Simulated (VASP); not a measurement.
**Te2Mo: single point with PBE+D3(BJ)**

The system is Te2Mo, a slab with vacuum.

```xyz
6
Lattice="3.5039 0.0000 0.0000 -1.7519 3.0345 0.0000 0.0000 0.0000 24.7677" Properties=species:S:1:pos:R:3 pbc="T T T"
Te    0.0000    2.0230    4.5000
Te    0.0000    2.0230    8.1339
Te    0.0000    2.0230   12.0639
Te    0.0000    2.0230   15.6977
Mo    1.7519    1.0115    6.3169
Mo   -1.7519    3.0345   13.8808
```

- Program: VASP 6.6.1
- Task: single point
- Functional: PBE
- Dispersion: D3(BJ)
- Potentials or basis: VASP PAW PBE potentials, release 64 (Te, Mo_sv)
- Cutoff: 520 eV
- k mesh: 9 × 9 × 1
- Occupations: gaussian, width 0.05 eV
- Spin: no spin polarisation
- Dipole correction: yes
- Further INCAR settings: ALGO = Normal; EDIFF = 1e-07; NBANDS = 35

```json
{"Largest force": "0.013 eV/Å", "Band gap on the k mesh": "1.16 eV (least direct gap 1.19 eV)", "Dispersion energy per atom": "-0.450 eV"}
```

Forces on the atoms (eV/Å):
```
Te   0.000  0.000  0.000
Te   0.000  0.000 -0.002
Te   0.000  0.000  0.002
Te   0.000  0.000  0.000
Mo   0.000  0.000 -0.013
Mo   0.000  0.000  0.013
```

Levels at points of the mesh, in eV from the valence-band top:
| k point | band 23 | band 24 | band 25 | band 26 | band 27 | band 28 | band 29 | band 30 |
| --- | --- | --- | --- | --- | --- | --- | --- | --- |
| (0.00, 0.00, 0.00) | -0.82 | -0.82 | -0.70 | -0.26 | 3.16 | 3.16 | 3.23 | 3.23 |

Wall time 3.6 min on 1 thread of Intel(R) Xeon(R) Platinum 8259CL CPU @ 2.50GHz (Skylake/Cascade Lake), with other jobs on the host, peak memory 0.4 GiB.

Caveat: spin-orbit coupling is left out, which moves the levels of the heavy elements.
